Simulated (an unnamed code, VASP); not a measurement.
# One calculation of Si2B3, two programs

```xyz
10
Lattice="5.8471 0.0000 0.0000 0.0000 5.8471 0.0000 0.0000 0.0000 2.9998" Properties=species:S:1:pos:R:3 pbc="T T T"
Si    1.6655    4.5891    0.0000
Si    1.2580    1.6655    0.0000
Si    4.1816    1.2580    0.0000
Si    4.5891    4.1816    0.0000
B     0.0000    0.0000    0.0000
B     2.9235    2.9235    0.0000
B     0.5627    3.4862    1.4999
B     2.3609    0.5627    1.4999
B     5.2844    2.3609    1.4999
B     3.4862    5.2844    1.4999
```

Alike in both runs: functional PBE; k mesh 8 × 8 × 12; occupations gaussian, width 0.1 eV; no spin polarisation.

The unnamed code relaxed the structure, and its values are those at the end. VASP's run is a single point on that final structure, the one shown.

|  | VASP | unnamed code |
| --- | --- | --- |
| version | VASP 6.6.1 | unnamed code |
| potentials or method | VASP PAW PBE potentials, release 64 (Si, B) | scalar-relativistic, plane waves, PAW |
| plane-wave cutoff (eV) | 520 | 420 |
| valence electrons in the cell | 34 | 34 |

```tsv
	VASP	unnamed code	unnamed code less VASP
gap on the k mesh at the Fermi level (eV)	none	none	-
pressure (GPa)	0.0	0.0	+0.03
rms of the force components (eV/Å)	0.007	0.000	-0.0066
```

A gap of «none» marks a metal or a gap that the smearing closes.

Time and hardware:

- unnamed code: 11 min of wall time on 1 thread of an Intel Xeon Platinum 8259CL (Skylake/Cascade Lake), started by `dft run input.yaml --threads 1 --pin off --max-ram 2560MiB --backend cpu --events-out ev --progress --plain --runs-dir out`.

Each run was timed once on a host shared with other jobs, which can slow it. The unnamed code's time covers its whole relaxation, of 20 steps. The unnamed code was a development build.
